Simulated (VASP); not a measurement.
CdS, 2 atoms in the cell. The structure is cubic, space group F-43m (No. 216). Conventional cell: a = 5.833 Å, b = 5.833 Å, c = 5.833 Å, α = 90.00°, β = 90.00°, γ = 90.00°. Cd (site symmetry -43m) has 4 S at 2.53 Å within 3.3 Å. S (site symmetry -43m) has 4 Cd at 2.53 Å within 3.3 Å. 

* Program: VASP 6.6.1
* Task: relaxation of cell and atoms
* Functional: LDA
* Potentials or basis: VASP PAW LDA potentials, release 64 (Cd, S)
* Cutoff: 600 eV
* k mesh: 14 × 14 × 14
* Occupations: fermi-dirac, width 0.08 eV
* Spin: no spin polarisation
* Dipole correction: no
* Further INCAR settings: ALGO = Normal; EDIFF = 1e-06; IBRION = 2; EDIFFG = -0.002; NSW = 100; ISIF = 3

Potentials or basis: VASP PAW LDA potentials, release 64 (Cd, S).

Command:

```sh
$ cat potpaw_LDA.64/Cd/POTCAR potpaw_LDA.64/S/POTCAR > POTCAR
$ mpirun -np 1 vasp_std > vasp.out
```

Hardware: 1 thread of Oxide Virtual Turin-like Processor, with other jobs on the host.

Q: Estimate the wall time of this run.

A: Wall time 6.9 min on 1 thread of Oxide Virtual Turin-like Processor, with other jobs on the host, peak memory 0.21 GiB. Counts: scf iterations 45, k points 104, ion steps 7.
